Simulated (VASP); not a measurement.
# NaCl (R-3m) in VASP: G0W0 quasiparticle levels with PBE

Aim: the G0W0 quasiparticle levels of NaCl with PBE.

All numbers are computed with VASP 6.6.1; they aren't measurements. Logs are shortened: lines on timing, memory, paths and dates and some standing lists are left out, and cuts for length are marked.

### Step 1. The cell of the first run

It takes space group R-3m (No. 166, trigonal). Conventional cell: a = 4.003 Å, b = 4.003 Å, c = 9.638 Å, α = 90.00°, β = 90.00°, γ = 120.00°. Na (site symmetry -3m) has 6 Cl at 2.81 Å within 3.7 Å. Cl (site symmetry -3m) has 6 Na at 2.81 Å within 3.7 Å.

### Step 2. G0W0 quasiparticle levels, PBE

POSCAR

```
NaCl
1.0
   -0.0322272166      2.7984985970      2.7984985970
    2.7984985970     -0.0322272166      2.7984985970
    2.7984985970      2.7984985970     -0.0322272166
Na Cl
1 1
Direct
    0.0000000000      0.0000000000      0.0000000000
    0.5000000000      0.5000000000      0.5000000000
```

INCAR.step1

```
  ALGO = Normal
  EDIFF = 1E-8
  ENCUT = 500
  GGA = PE
  ISMEAR = 0
  LASPH = True
  LCHARG = False
  LREAL = False
  LWAVE = True
  NELM = 100
  PREC = Accurate
  SIGMA = 0.01
```

INCAR.step2

```
  ALGO = Exact
  EDIFF = 1E-8
  ENCUT = 500
  GGA = PE
  ISMEAR = 0
  ISTART = 1
  LASPH = True
  LCHARG = False
  LOPTICS = True
  LREAL = False
  LWAVE = True
  NBANDS = 194
  NELM = 1
  PREC = Accurate
  SIGMA = 0.01
```

INCAR.step3

```
  ALGO = EVGW0
  EDIFF = 1E-8
  ENCUT = 500
  ENCUTGW = 150.0
  GGA = PE
  ISMEAR = 0
  ISTART = 1
  LASPH = True
  LCHARG = False
  LREAL = False
  LWAVE = False
  NBANDS = 194
  NBANDSGW = 16
  NELMGW = 1
  NOMEGA = 96
  OMEGAMAX = 20
  PREC = Accurate
  PRECFOCK = Fast
  SIGMA = 0.01
```

KPOINTS

```
k-points
0
Gamma
  4 4 4
```

Potentials or basis: VASP PAW PBE potentials, release 64 (Na_sv_GW, Cl_GW).

Command:

```console
$ cat potpaw_PBE.64/Na_sv_GW/POTCAR potpaw_PBE.64/Cl_GW/POTCAR > POTCAR
$ cp INCAR.step1 INCAR
$ mpirun -np 1 vasp_std > vasp.out
$ cp INCAR.step2 INCAR
$ mpirun -np 1 vasp_std > vasp.out
$ cp INCAR.step3 INCAR
$ mpirun -np 1 vasp_std > vasp.out
```

OUTCAR:

```text
EDIFF = 1E-8
   ENCUT = 500
   ENCUTGW = 150.0
   GGA = PE
   ISMEAR = 0
   ISTART = 1
   LASPH = True
   LREAL = False
   NELMGW = 1
   PREC = Accurate
   PRECFOCK = Fast

 ion  position               nearest neighbor table
   1  0.000  0.000  0.000-
   2  0.500  0.500  0.500-

  LATTYP: Found a trigonal (rhomboedric) cell.
 ALAT       =     3.9578058806
 COS(alpha) =     0.4884517166

  Lattice vectors:

 A1 = (  -0.0322272166,   2.7984985970,   2.7984985970)
 A2 = (   2.7984985970,  -0.0322272166,   2.7984985970)
 A3 = (   2.7984985970,   2.7984985970,  -0.0322272166)

Analysis of symmetry for initial positions (statically):
=====================================================================
 Subroutine PRICEL returns:
 Original cell was already a primitive cell.

 Routine SETGRP: Setting up the symmetry group for a
 trigonal (rhombohedral) supercell.

 Subroutine GETGRP returns: Found 12 space group operations
 (whereof 12 operations were pure point group operations)
 out of a pool of 12 trial point group operations.

The static configuration has the point symmetry D_3d.

Analysis of symmetry for dynamics (positions and initial velocities):
=====================================================================
 Subroutine PRICEL returns:
 Original cell was already a primitive cell.

 Routine SETGRP: Setting up the symmetry group for a
 trigonal (rhombohedral) supercell.

 Subroutine GETGRP returns: Found 12 space group operations
 (whereof 12 operations were pure point group operations)
 out of a pool of 12 trial point group operations.

The dynamic configuration has the point symmetry D_3d.

 Subroutine INISYM returns: Found 12 space group operations
 (whereof 12 operations are pure point group operations),
 and found     1 'primitive' translations

----------------------------------------------------------------------------------------

                                     Primitive cell

  volume of cell :      44.5905

  direct lattice vectors                    reciprocal lattice vectors
    -0.032227217  2.798498597  2.798498597    -0.175610210  0.177656078  0.177656078
     2.798498597 -0.032227217  2.798498597     0.177656078 -0.175610210  0.177656078
     2.798498597  2.798498597 -0.032227217     0.177656078  0.177656078 -0.175610210

  length of vectors
     3.957805881  3.957805881  3.957805881     0.306532723  0.306532723  0.306532723

  position of ions in fractional coordinates (direct lattice)
     0.000000000  0.000000000  0.000000000
     0.500000000  0.500000000  0.500000000

  ion indices of the primitive-cell ions
   primitive index   ion index
                 1           1
                 2           2

----------------------------------------------------------------------------------------

 KPOINTS: k-points

Automatic generation of k-mesh.
 Grid dimensions read from file:
 generate k-points for:    4    4    4

 Generating k-lattice:

  Cartesian coordinates                     Fractional coordinates (reciprocal lattice)
    -0.043902552  0.044414020  0.044414020     0.250000000 -0.000000000 -0.000000000
     0.044414020 -0.043902552  0.044414020    -0.000000000  0.250000000 -0.000000000
     0.044414020  0.044414020 -0.043902552    -0.000000000 -0.000000000  0.250000000

  Length of vectors
     0.076633181  0.076633181  0.076633181

  Shift w.r.t. Gamma in fractional coordinates (k-lattice)
     0.000000000  0.000000000  0.000000000

 Subroutine IBZKPT returns following result:
 ===========================================

 Found     13 irreducible k-points:

 Following reciprocal coordinates:
            Coordinates               Weight
  0.000000  0.000000  0.000000      1.000000
  0.250000  0.000000 -0.000000      6.000000
  0.500000  0.000000 -0.000000      3.000000
  0.250000  0.250000  0.000000      6.000000
  0.500000  0.250000  0.000000     12.000000
 -0.250000  0.250000  0.000000      6.000000
  0.500000  0.500000  0.000000      3.000000
  0.250000  0.250000  0.250000      2.000000
  0.500000  0.250000  0.250000      6.000000
 -0.250000  0.250000  0.250000      6.000000
  0.500000  0.500000  0.250000      6.000000
 -0.250000  0.500000  0.250000      6.000000
  0.500000  0.500000  0.500000      1.000000
   k-points           NKPTS =     13   k-points in BZ     NKDIM =     64   number of bands    NBANDS=    194
   number of dos      NEDOS =    301   number of ions     NIONS =      2
   total plane-waves  NPLWV =  27000
   dimension x,y,z NGX =    30 NGY =   30 NGZ =   30
   dimension x,y,z NGXF=    60 NGYF=   60 NGZF=   60
   ions per type =               1   1
   NGX,Y,Z   is equivalent  to a cutoff of  12.60, 12.60, 12.60 a.u.
   NGXF,Y,Z  is equivalent  to a cutoff of  25.20, 25.20, 25.20 a.u.
 SYSTEM =  unknown system
   PREC   = accura    normal or accurate (medium, high low for compatibility)
   ISTART =      1    job   : 0-new  1-cont  2-samecut
   ICHARG =      0    charge: 1-file 2-atom 10-const
   ISPIN  =      1    spin polarized calculation?
   LNONCOLLINEAR =      F non collinear calculations
   LSORBIT =      F    spin-orbit coupling
   LASPH  =      T    aspherical Exc in radial PAW
   ENCUT  =  500.0 eV  36.75 Ry    6.06 a.u.   7.22  7.22  7.22*2*pi/ulx,y,z
   NELM   =     60;   NELMIN=  2; NELMDL=  0     # of ELM steps
   EDIFF  = 0.1E-07   stopping-criterion for ELM
   LREAL  =      F    real-space projection
   EDIFFG = 0.1E-06   stopping-criterion for IOM
   NSW    =      0    number of steps for IOM
   IBRION =     -1    ionic relax: 0-MD 1-quasi-New 2-CG
   NFREE  =      0    steps in history (QN), initial steepest desc. (CG)
   ISIF   =      0    stress and relaxation
   ISYM   =      3    0-nonsym 1-usesym 2-fastsym
   POTIM  = 0.5000    time-step for ionic-motion
   TEBEG  =    0.0;   TEEND  =   0.0 temperature during run
   PSTRESS=    0.0 pullay stress
   NELECT =      16.0000    total number of electrons
   NUPDOWN=      -1.0000    fix difference up-down
   EMIN   =  10.00;   EMAX   =-10.00  energy-range for DOS
   EFERMI =   0.00;   METHOD = LEGACY
   ISMEAR =     0;   SIGMA  =   0.01  broadening in eV -4-tet -1-fermi 0-gaus
   EFERMI_NEDOS =   21; number of points for ismear=-14 and -15
   IALGO  =     38    algorithm
   IMIX   =      4    mixing-type and parameters
     AMIX     =   0.40;   BMIX     =  1.00
     AMIX_MAG =   1.60;   BMIX_MAG =  1.00
  volume/ion in A,a.u.               =      22.30       150.46
  Fermi-wavevector in a.u.,A,eV,Ry     =   1.163324  2.198363 18.413062  1.353322
  Thomas-Fermi vector in A             =   2.299875
   LORBIT       =      0    0 simple, 1 ext, 2 COOP (PROOUT), +10 PAW based schemes
   GGA     = PE    functional components
   LHFCALC =     T    Hartree Fock is set to
   PRECFOCK=fast      Normal, Fast or Accurate (Low or Medium for compatibility)
   ENCUT4O =  -1.0   cutoff for four orbital integrals eV
   NKREDX  =     1    reduce k-point grid by
   NKREDY  =     1    reduce k-point grid by
   NKREDZ  =     1    reduce k-point grid by
   AEXX    =    1.0000 exact exchange contribution
   HFSCREEN=    0.0000 screening length (either q_TF or 0.3 A-1)
   HFSCREENC=   0.0000 screening length for correlation (either q_TF or 0.3 A-1)
   ENCUTFOCK=  -1.0 apply spherical cutoff to Coloumb kernel
   IVDW    =     0    specifies the selected vdW correction
   LEPSILON=     F    determine dielectric tensor
   LRPA    =     F    only Hartree local field effects (RPA)
   LRPAFORCE           =     F    calculate RPA forces
   ENCUTGW             = 150.0    cutoff for response function in eV
   ENCUTGWSOFT         = 120.0    soft cutoff for Coulomb kernel in GW response function in eV
   ENCUTLF             =  -1.0    cutoff for local field effects
   NELMGW              =     1    number of iterations in solving QP/BSE equation
   NELMHF              =     1    number of iterations in the inner HF iteration
   NKREDLFX            =     1    NKREDLFY  =   1   NKREDLFZ  =   1
 non-spin polarized calculation
 Gauss-broadening in eV      SIGMA  =   0.01
  energy-cutoff  :      500.00
  volume of cell :       44.59
 maximum number of plane-waves:      1146
 NGX is ok and might be reduce to    30
   NGX = 15   NGY = 15   NGZ = 15
 maximum number of plane-waves:       196

 QP shifts <psi_nk| G(iteration)W_0 |psi_nk>: iteration 1
 for sc-GW calculations column KS-energies equals QP-energies in previous step
 and V_xc(KS)=  KS-energies - (<T + V_ion + V_H > + <T+V_H+V_ion>^1  + <V_x>^1)

 k-point   1 :       0.0000    0.0000    0.0000
  band No.  KS-energies  QP-energies   sigma(KS)   V_xc(KS)     V^pw_x(r,r')   Z            occupation Imag(sigma)

      1     -49.7736     -58.7920     -41.0354     -29.2760     -49.1352       0.7669       2.0000       0.2356
      2     -21.7110     -27.4755     -35.4454     -28.3210     -41.3573       0.8091       2.0000       0.0421
      3     -21.7087     -27.4798     -35.4509     -28.3195     -41.3644       0.8093       2.0000       0.0428
      4     -21.7087     -27.4798     -35.4509     -28.3195     -41.3644       0.8093       2.0000       0.0428
      5     -13.5708     -14.8119     -16.8185     -14.9655     -24.2367       0.6697       2.0000       1.2615
      6      -0.9202      -2.9330     -17.0368     -14.5161     -18.8899       0.7985       2.0000       0.0304
[... 8 lines left out ...]
     15      14.0222      14.2888      -4.8988      -5.2385      -0.9477       0.7846       0.0000      -0.1467
     16      16.2376      17.2175      -7.4333      -8.6736      -3.0956       0.7900       0.0000      -0.2299

 k-point   2 :       0.2500    0.0000   -0.0000
  band No.  KS-energies  QP-energies   sigma(KS)   V_xc(KS)     V^pw_x(r,r')   Z            occupation Imag(sigma)

      1     -49.7732     -58.7986     -41.0361     -29.2770     -49.1360       0.7675       2.0000       0.2357
      2     -21.7238     -27.4633     -35.3827     -28.2611     -41.3009       0.8059       2.0000       0.0536
      3     -21.7118     -27.4738     -35.4415     -28.3170     -41.3532       0.8088       2.0000       0.0423
      4     -21.7098     -27.4781     -35.4466     -28.3167     -41.3596       0.8090       2.0000       0.0428
      5     -13.4079     -14.6596     -17.0429     -15.1963     -24.4126       0.6779       2.0000       1.2100
      6      -2.0120      -4.1468     -15.7633     -13.0627     -17.6973       0.7905       2.0000       0.0357
[... 8 lines left out ...]
     15      14.8114      15.6813      -6.5641      -7.6606      -2.4176       0.7933       0.0000      -0.1705
     16      17.8764      18.6902      -6.7175      -7.7088      -2.2364       0.8208       0.0000      -0.4520

 k-point   3 :       0.5000    0.0000   -0.0000
  band No.  KS-energies  QP-energies   sigma(KS)   V_xc(KS)     V^pw_x(r,r')   Z            occupation Imag(sigma)

      1     -49.7728     -58.8044     -41.0364     -29.2780     -49.1365       0.7681       2.0000       0.2356
      2     -21.7387     -27.4604     -35.3140     -28.2038     -41.2369       0.8047       2.0000       0.0645
      3     -21.7130     -27.4686     -35.4361     -28.3138     -41.3473       0.8081       2.0000       0.0423
      4     -21.7106     -27.4755     -35.4426     -28.3140     -41.3553       0.8087       2.0000       0.0429
      5     -13.2352     -14.5027     -17.2894     -15.4511     -24.6080       0.6895       2.0000       1.1549
      6      -2.8428      -5.1020     -15.1589     -12.2794     -17.2549       0.7846       2.0000       0.0453
[... 174 lines left out ...]
      1     -49.7725     -58.8444     -41.0363     -29.2787     -49.1368       0.7716       2.0000       0.2355
      2     -21.7257     -27.4641     -35.3930     -28.2707     -41.3005       0.8057       2.0000       0.0438
      3     -21.7224     -27.4665     -35.4043     -28.2730     -41.3132       0.8055       2.0000       0.0440
      4     -21.7195     -27.4610     -35.4034     -28.2803     -41.3186       0.8060       2.0000       0.0489
      5     -13.1656     -14.4246     -17.2750     -15.4701     -24.5867       0.6975       2.0000       1.1465
      6      -2.1059      -4.2972     -15.9016     -13.1237     -17.9282       0.7888       2.0000       0.0380
[... 8 lines left out ...]
     15      15.1922      16.6636      -8.3901     -10.2368      -4.0575       0.7968       0.0000      -0.1677
     16      15.7938      17.5508      -9.5104     -11.7638      -5.0038       0.7797       0.0000      -0.1653

 k-point  13 :       0.5000    0.5000    0.5000
  band No.  KS-energies  QP-energies   sigma(KS)   V_xc(KS)     V^pw_x(r,r')   Z            occupation Imag(sigma)

      1     -49.7727     -58.8145     -41.0351     -29.2782     -49.1353       0.7691       2.0000       0.2357
      2     -21.7416     -27.4529     -35.3044     -28.2032     -41.2251       0.8043       2.0000       0.0632
      3     -21.7112     -27.4704     -35.4382     -28.3124     -41.3507       0.8082       2.0000       0.0429
      4     -21.7112     -27.4704     -35.4382     -28.3124     -41.3507       0.8082       2.0000       0.0429
      5     -13.2171     -14.4818     -17.2981     -15.4650     -24.6147       0.6899       2.0000       1.1515
      6      -2.8225      -5.0774     -15.1862     -12.3058     -17.2910       0.7829       2.0000       0.0457
[... 8 lines left out ...]
     15      14.9888      16.7335      -9.2511     -11.4403      -4.9447       0.7969       0.0000      -0.1227
     16      16.4166      17.2612      -6.2290      -7.2735      -2.0241       0.8087       0.0000      -0.2321
```

Wall time 5.9 min (1 thread of Intel Xeon 6975P-C (Granite Rapids), shared host); peak memory 0.57 GiB.

What came out:

| Item | Value |
| --- | --- |
| Quasiparticle gap | 7.96 eV |
| Least direct quasiparticle gap | 7.96 eV |
| Band gap of the starting levels on the mesh | 5.09 eV |
| Least direct gap of the starting levels on the mesh | 5.09 eV |

Caveat: the k points lie up to 0.48 Å⁻¹ apart; bands, screening cutoff and mesh are small and nothing is extrapolated, so the quasiparticle values aren't converged.
